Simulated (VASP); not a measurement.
Write the native input for VASP 6.6.1 that does the following.

```yaml
Task: single point
Functional: HSE06
Potentials_or_basis: VASP PAW PBE potentials, release 64 (Mg, O)
Cutoff: 520 eV
k_mesh: 6 × 6 × 4
Occupations: gaussian, width 0.01 eV
Spin: no spin polarisation
Dipole_correction: no
Grid_for_exact_exchange_PRECFOCK: Normal
Further_INCAR_settings: ALGO = Normal; EDIFF = 1e-07; NBANDS = 16
Share_of_exact_exchange: 0.25
Screening_parameter: 0.2079 1/Å
```

Crystal: MgO.

```
CELL_PARAMETERS angstrom
3.28822 0.00000 0.00000
-1.64411 2.84768 0.00000
0.00000 0.00000 5.08471
ATOMIC_POSITIONS crystal
Mg 0.33333 0.66667 0.99167
Mg 0.66667 0.33333 0.49167
O 0.33333 0.66667 0.38333
O 0.66667 0.33333 0.88333
```

This cell differs from its parent crystal: uniaxial z strain +1.0%.

The input as run:

POSCAR

```
MgO
1.0
    3.2882172281      0.0000000000      0.0000000000
   -1.6441086140      2.8476796527      0.0000000000
    0.0000000000      0.0000000000      5.0847099375
Mg O
2 2
Direct
    0.3333333333      0.6666666667     -0.0083251743
    0.6666666667      0.3333333333      0.4916748257
    0.3333333333      0.6666666667      0.3833251743
    0.6666666667      0.3333333333      0.8833251743
```

INCAR.step1

```
PREC = Accurate
ENCUT = 520
EDIFF = 1E-5
ISMEAR = 0
SIGMA = 0.01
LREAL = F
LASPH = T
NELM = 80
ALGO = Normal
ISIF = 2
LWAVE = T
NBANDS = 16
GGA = PE
```

INCAR.step2

```
PREC = Accurate
ENCUT = 520
EDIFF = 1E-7
ISMEAR = 0
SIGMA = 0.01
LREAL = F
LASPH = T
NELM = 80
ALGO = Normal
ISIF = 2
LWAVE = F
LCHARG = T
GGA = PE
LHFCALC = T
HFSCREEN = 0.2079
PRECFOCK = Normal
LELF = T
LVHAR = T
NBANDS = 16
ISTART = 1
```

KPOINTS

```
Automatic mesh
0
Gamma
  6 6 4
```

Potentials or basis: VASP PAW PBE potentials, release 64 (Mg, O).

Run with:

```sh
$ cat potpaw_PBE.64/Mg/POTCAR potpaw_PBE.64/O/POTCAR > POTCAR
$ cp INCAR.step1 INCAR
$ mpirun -np 1 vasp_std > vasp.out
$ cp INCAR.step2 INCAR
$ mpirun -np 1 vasp_std > vasp.out
```

Results of the run:

The pressure is -1.2 GPa and the band gap on the k mesh is 5.11 eV.

Caveat: the cell differs from its parent crystal (uniaxial z strain +1.0%); the structure was generated, so it needn't be the stable form of MgO; the PAW data sets were made with another functional, which shifts forces and pressure a little.

Run time: 36 min on 1 thread of Intel(R) Xeon(R) Platinum 8488C (Sapphire Rapids), with other jobs on the host, peak memory 0.28 GiB.
